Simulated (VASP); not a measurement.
# BeRh3 (Pm-3m) in VASP: a series of runs, part 2 of 2

VASP 6.6.1.

### Step 3. Single point, PBE

File INCAR:

```
PREC = Accurate ; ENCUT = 600
EDIFF = 1E-6 ; ISMEAR = -1
SIGMA = 0.1077 ; LREAL = False
LASPH = True ; NELM = 120
ALGO = Normal ; ISIF = 2
LWAVE = False ; LCHARG = False
GGA = PE ; NBANDS = 32
GGA_COMPAT = False
```

File KPOINTS:

```
regular mesh
0
Gamma
  5 5 5
```

File POSCAR:

```
BeRh3
1.0
    3.6900140000      0.0000000000      0.0000000000
    0.0000000000      3.6900140000      0.0000000000
    0.0000000000      0.0000000000      3.6900140000
Rh Be
3 1
Direct
    0.0000000000      0.5000000000      0.5000000000
    0.5000000000      0.0000000000      0.5000000000
    0.5000000000      0.5000000000      0.0000000000
    0.0000000000      0.0000000000      0.0000000000
```

Potentials or basis: VASP PAW PBE potentials, release 64 (Rh_pv, Be).

The run is started by

```bash
$ cat potpaw_PBE.64/Rh_pv/POTCAR potpaw_PBE.64/Be/POTCAR > POTCAR
$ mpirun -np 1 vasp_std > vasp.out
```

OUTCAR:

```text
PREC = Accurate
   ENCUT = 600
   EDIFF = 1E-6
   ISMEAR = -1
   LREAL = False
   LASPH = True
   NELM = 120
   ISIF = 2
   GGA = PE

 ion  position               nearest neighbor table
   1  0.000  0.500  0.500-   2 2.61   3 2.61   4 2.61   3 2.61   4 2.61   2 2.61   4 2.61   4 2.61
                             2 2.61   3 2.61   3 2.61   2 2.61
   2  0.500  0.000  0.500-   1 2.61   3 2.61   4 2.61   3 2.61   4 2.61   1 2.61   3 2.61   3 2.61
                             1 2.61   4 2.61   4 2.61   1 2.61
   3  0.500  0.500  0.000-   1 2.61   2 2.61   4 2.61   1 2.61   2 2.61   2 2.61   4 2.61   2 2.61
                             1 2.61   4 2.61   1 2.61   4 2.61
   4  0.000  0.000  0.000-   1 2.61   2 2.61   3 2.61   1 2.61   2 2.61   1 2.61   3 2.61   1 2.61
                             2 2.61   3 2.61   2 2.61   3 2.61

  LATTYP: Found a simple cubic cell.
 ALAT       =     3.6900140000

  Lattice vectors:

 A1 = (   3.6900140000,   0.0000000000,   0.0000000000)
 A2 = (   0.0000000000,   3.6900140000,   0.0000000000)
 A3 = (   0.0000000000,   0.0000000000,   3.6900140000)

Analysis of symmetry for initial positions (statically):
=====================================================================
 Subroutine PRICEL returns:
 Original cell was already a primitive cell.

 Routine SETGRP: Setting up the symmetry group for a
 simple cubic supercell.

 Subroutine GETGRP returns: Found 48 space group operations
 (whereof 48 operations were pure point group operations)
 out of a pool of 48 trial point group operations.

The static configuration has the point symmetry O_h .

Analysis of symmetry for dynamics (positions and initial velocities):
=====================================================================
 Subroutine PRICEL returns:
 Original cell was already a primitive cell.

 Routine SETGRP: Setting up the symmetry group for a
 simple cubic supercell.

 Subroutine GETGRP returns: Found 48 space group operations
[... 109 lines left out ...]
   IALGO  =     38    algorithm
   IMIX   =      4    mixing-type and parameters
     AMIX     =   0.40;   BMIX     =  1.00
     AMIX_MAG =   1.60;   BMIX_MAG =  1.00
  volume/ion in A,a.u.               =      12.56        84.77
  Fermi-wavevector in a.u.,A,eV,Ry     =   1.601079  3.025601 34.877910  2.563454
  Thomas-Fermi vector in A             =   2.698114
   LORBIT       =      0    0 simple, 1 ext, 2 COOP (PROOUT), +10 PAW based schemes
   GGA     = PE    functional components
   LHFCALC =     F    Hartree Fock is set to
   AEXX    =    0.0000 exact exchange contribution
   IVDW    =     0    specifies the selected vdW correction
   LEPSILON=     F    determine dielectric tensor
   LRPA    =     F    only Hartree local field effects (RPA)
 non-spin polarized calculation
  energy-cutoff  :      600.00
  volume of cell :       50.24
 maximum number of plane-waves:      1743
 NGX is ok and might be reduce to    30

 number of electron      47.0000008 magnetization

 Free energy of the ion-electron system (eV)
  ---------------------------------------------------
  ext. energy  EPLUGINS =         0.00000000
  ---------------------------------------------------
  free energy    TOTEN  =       -25.97874523 eV

  energy without entropy =      -25.84039939  energy(sigma->0) =      -25.90957231

 E-fermi :  10.6937     XC(G=0): -13.2999

 val. band max:       10.6636208632   @ k =   0.4000   0.4000   0.0000
 cond. band min:      10.7519752369   @ k =   0.4000   0.4000   0.2000
 fundamental gap:      0.0883543737
 Fermi energy:        10.6936541247

 k-point     1 :       0.0000    0.0000    0.0000
  band No.  band energies     occupation
      1     -36.0694      2.00000
      2     -36.0694      2.00000
      3     -36.0694      2.00000
      4     -35.6042      2.00000
      5     -35.6042      2.00000
      6     -35.6042      2.00000
[... 339 lines left out ...]
     31      19.1030      0.00000
     32      20.2928      0.00000

------------------------ aborting loop because EDIFF is reached ----------------------------------------

  FORCE on cell =-STRESS in cart. coord.  units (eV):
  Direction    XX          YY          ZZ          XY          YZ          ZX
  --------------------------------------------------------------------------------------
  -------------------------------------------------------------------------------------
  Total        2.3932560      2.3932560      2.3932560      0.0000000      0.0000000     -0.0000000
  in kB       76.3160157     76.3160157     76.3160157      0.0000000      0.0000000     -0.0000000
  external PRESSURE =      76.3160157 kB  Pullay stress =       0.0000000 kB

 VOLUME and BASIS-vectors are now :
 -----------------------------------------------------------------------------
  energy-cutoff  :      600.00
  volume of cell :       50.24
      direct lattice vectors                 reciprocal lattice vectors
     3.690014000  0.000000000  0.000000000     0.271001682  0.000000000  0.000000000
     0.000000000  3.690014000  0.000000000     0.000000000  0.271001682  0.000000000
     0.000000000  0.000000000  3.690014000     0.000000000  0.000000000  0.271001682

 POSITION                                       TOTAL-FORCE (eV/Angst)
 -----------------------------------------------------------------------------------
      0.00000      1.84501      1.84501         0.000000      0.000000      0.000000
      1.84501      0.00000      1.84501         0.000000      0.000000      0.000000
      1.84501      1.84501      0.00000         0.000000      0.000000      0.000000
      0.00000      0.00000      0.00000         0.000000      0.000000      0.000000
 -----------------------------------------------------------------------------------
    total drift:                                0.000000      0.000000     -0.000000

  FREE ENERGIE OF THE ION-ELECTRON SYSTEM (eV)
  ---------------------------------------------------
  free  energy   TOTEN  =       -25.9787452303 eV

  energy  without entropy=      -25.8403993939  energy(sigma->0) =      -25.90957231
```

OSZICAR:

```text
N       E                     dE             d eps       ncg     rms          rms(c)
DAV:   1     0.592158048204E+03    0.59216E+03   -0.30806E+04   648   0.182E+03
DAV:   2    -0.110768450579E+02   -0.60323E+03   -0.58115E+03   680   0.542E+02
DAV:   3    -0.274570235493E+02   -0.16380E+02   -0.16097E+02   736   0.995E+01
DAV:   4    -0.275973933296E+02   -0.14037E+00   -0.14032E+00   688   0.949E+00
DAV:   5    -0.275998245844E+02   -0.24313E-02   -0.24312E-02   752   0.126E+00    0.189E+01
DAV:   6    -0.260505879897E+02    0.15492E+01   -0.59991E+00   696   0.198E+01    0.620E+00
DAV:   7    -0.259949147391E+02    0.55673E-01   -0.22036E-01   672   0.371E+00    0.393E+00
DAV:   8    -0.259789789500E+02    0.15936E-01   -0.16953E-02   728   0.834E-01    0.301E-01
DAV:   9    -0.259787602796E+02    0.21867E-03   -0.11222E-03   720   0.200E-01    0.588E-02
DAV:  10    -0.259787496120E+02    0.10668E-04   -0.16502E-04   752   0.931E-02    0.148E-02
DAV:  11    -0.259787446956E+02    0.49164E-05   -0.57676E-06   664   0.248E-02    0.490E-03
DAV:  12    -0.259787452303E+02   -0.53475E-06   -0.50203E-07   512   0.680E-03
   1 F= -.25978745E+02 E0= -.25909572E+02  d E =-.138346E+00
```

It took 17 s on 1 thread of Intel Xeon 8481C, shared host; peak memory 0.17 GiB.

What came out:

- Free energy: -25.9787 eV
- Pressure: 7.6 GPa
- Band gap on the k mesh: zero (an odd number of electrons rules out a gap without spin polarisation)

Caveat: the cell stands under pressure.

### Step 4. Single point, PBE, non-collinear spin, zero start, spin-orbit coupling

File INCAR:

```
SYSTEM = BeRh3
ALGO     = Normal         ! electronic algorithm
EDIFF    = 1E-6           ! SCF threshold, eV
ENCUT    = 600            ! plane-wave cutoff, eV
GGA      = PE             ! functional
GGA_COMPAT= .FALSE.      
ISIF     = 2              ! what is computed and relaxed
ISMEAR   = -1             ! smearing method
LASPH    = .TRUE.         ! aspherical terms in the spheres
LCHARG   = .FALSE.        ! write CHGCAR
LMAXMIX  = 4              ! l up to which the mixer works
LNONCOLLINEAR= .TRUE.         ! non-collinear magnetism
LORBIT   = 11             ! projections on sites
LORBMOM  = .TRUE.       
LREAL    = .FALSE.        ! projectors in reciprocal space
LSORBIT  = .TRUE.         ! spin-orbit coupling
LWAVE    = .FALSE.        ! write WAVECAR
MAGMOM   = 0 0 0 0 0 0 0 0 0 0 0 0 ! initial moments
NBANDS   = 61             ! bands
NELM     = 200            ! most SCF steps
PREC     = Accurate       ! precision mode
SIGMA    = 0.1077         ! smearing width, eV
```

File KPOINTS:

```
k-points
0
G
  5 5 5
  0 0 0
```

POSCAR is that of step 3.

The run is started by

```bash
$ cat potpaw_PBE.64/Rh_pv/POTCAR potpaw_PBE.64/Be/POTCAR > POTCAR
$ mpirun -np 1 vasp_ncl > vasp.out
```

Run time: 45 s. Hardware: 1 thread of Intel Xeon 8481C, shared host; peak memory 0.31 GiB.

Results (log left out):

- Free energy: -26.4413 eV
- Pressure: 7.9 GPa
- Net moment: 0.00 μB per cell
- Valence electrons inside the program's atomic spheres: Rh 13.90; Be 0.89

Moments on the atoms (μB; x, y, z):
```
Rh  0.00 0.00 0.00
Rh  0.00 0.00 0.00
Rh  0.00 0.00 0.00
Be  0.00 0.00 0.00
```

Caveat: the cell stands under pressure.

### Step 5. The runs side by side

```csv
level,spin,gap on the mesh (eV),pressure (GPa)
RPBE,off,none,11.8
PBE,off,none,7.6
PBE,"non-collinear, zero start, SOC",-,7.9
```

Alike in all rows: task single point; potentials or basis VASP PAW PBE potentials, release 64 (Rh_pv, Be); cell as given; k mesh 5 × 5 × 5; cutoff (eV) 600; smearing fermi-dirac 0.1077 eV.

The pressure there spans 7.6 GPa (PBE) to 11.8 GPa (RPBE); a positive pressure means that this level wants a larger cell, a negative one a smaller.

Caveats: the cell stands under pressure; the PAW data sets were made with another functional, which shifts forces and pressure a little (at least some runs).

Total energies depend on the potentials used, so only differences within one code and one set of settings carry meaning.

The gap in the log of VASP goes by the Fermi energy; the results here count the filled bands.